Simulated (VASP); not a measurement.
## Si16O31 (a cell with a defect): single point with PBE

System: Si16O31 (a cell with a defect).

```
Si O
1.0
    -5.08139    5.08139    7.09441
     5.08139   -5.08139    7.09441
     5.08139    5.08139   -7.09441
Si O
16 31
Cartesian
  3.3561 3.6158 -3.5437
  3.1667 -2.1972 2.8207
  -1.1018 3.8267 3.7059
  4.0960 3.5706 2.9843
  -0.8634 1.1192 5.2303
  4.3681 2.5187 5.2822
  -1.3800 6.3241 5.4646
  -1.3160 0.7842 12.2668
  0.9819 -1.1354 2.0898
  5.9641 -1.1613 1.6049
  1.1805 4.0115 1.6484
  1.6988 -1.0330 8.6591
  1.0915 1.3430 0.0437
  6.3361 1.3998 -0.1133
  1.7428 6.6875 0.0337
  1.7563 1.4748 6.8469
  4.6064 3.4409 -4.6122
  4.5269 -1.6345 2.2514
  0.1267 4.4204 2.8010
  5.2088 4.2566 2.0661
  5.1581 1.8004 -1.1566
  5.1552 -3.8478 5.8486
  0.6079 0.8869 5.8716
  5.6846 2.3882 6.2245
  3.7113 4.7948 -2.4899
  4.5054 2.1279 3.6884
  -1.2706 4.7576 5.0298
  4.0558 4.2260 4.6589
  0.6977 2.6768 0.8709
  6.8778 2.7432 0.6101
  1.9713 7.6751 1.4515
  1.2598 2.8275 7.5736
  0.8918 0.0304 1.0096
  5.7669 0.3066 0.9468
  1.2757 5.2506 0.5754
  2.1918 0.3114 7.8910
  2.0949 -1.0479 3.3124
  7.0782 -1.0768 2.7696
  2.6448 3.7346 2.3477
  2.5769 -1.2461 9.9901
  2.6403 1.3688 -0.3973
  7.6044 0.7247 -0.9214
  3.1679 6.6669 -0.6830
  3.0801 1.9226 5.9778
  -0.7719 2.2864 4.1107
  -1.9276 7.2509 4.2460
  -1.6915 1.5933 10.8769
```

```
Program             : VASP 6.6.1
Task                : single point
Functional          : PBE
Potentials or basis : VASP PAW PBE potentials, release 64 (Si, O)
Cutoff              : 520 eV
k mesh              : 1 × 1 × 1
Occupations         : fermi-dirac, width 0.01 eV
Spin                : no spin polarisation
```

```yaml
Largest_force: 0.064 eV/Å
```

Forces on the atoms (eV/Å):
```
Si  -0.021  0.006 -0.011
Si   0.045 -0.037 -0.008
Si  -0.001 -0.010  0.006
Si  -0.031  0.031 -0.037
Si   0.010 -0.031  0.005
Si   0.005  0.005  0.063
Si  -0.006 -0.002  0.011
Si   0.011 -0.016 -0.038
Si  -0.033  0.010 -0.040
Si  -0.043  0.003  0.018
Si   0.018  0.012 -0.017
Si   0.007  0.008 -0.007
Si  -0.024 -0.013  0.005
Si   0.023  0.001  0.003
Si  -0.016  0.029  0.000
Si   0.045  0.010 -0.029
O   -0.027  0.000  0.022
O    0.032  0.005 -0.015
O   -0.022 -0.010  0.022
O    0.023 -0.005 -0.004
O   -0.007 -0.002 -0.007
O    0.011 -0.006  0.019
O   -0.014  0.008  0.003
O    0.015 -0.012  0.014
O    0.007  0.012 -0.005
O    0.018 -0.042 -0.037
O    0.004  0.012 -0.002
O    0.002  0.000  0.002
O    0.012  0.008  0.005
O   -0.005  0.000  0.004
O   -0.003 -0.002 -0.002
O    0.003 -0.003  0.010
O    0.004  0.021 -0.021
O    0.009  0.002 -0.005
O    0.002 -0.014  0.022
O   -0.006 -0.003  0.002
O   -0.004  0.031  0.043
O    0.002 -0.007 -0.011
O   -0.026  0.010 -0.016
O    0.010  0.005 -0.004
O    0.005 -0.006 -0.008
O   -0.028  0.010  0.017
O    0.025 -0.007 -0.027
O   -0.031 -0.003  0.024
O   -0.006  0.007  0.000
O    0.006 -0.013  0.013
O    0.001 -0.005  0.019
```

Levels at points of the mesh, in eV from the Fermi level:
```
           k point  band 120  band 121  band 122  band 123  band 124  band 125  band 126  band 127  band 128  band 129
(0.00, 0.00, 0.00)     -0.85     -0.68     -0.57     -0.51     -0.30      4.28      5.87      6.32      6.46      6.73
```

It took 7.9 min on 1 thread of Intel Xeon 8259CL, with other jobs on the host, peak memory 0.9 GiB.

Caveat: the k points lie up to 0.76 Å⁻¹ apart; the cell carries a net charge on a neutralising background, which shifts energy and pressure; the cell is charged against a uniform background, so pressure and absolute levels hang on convention.
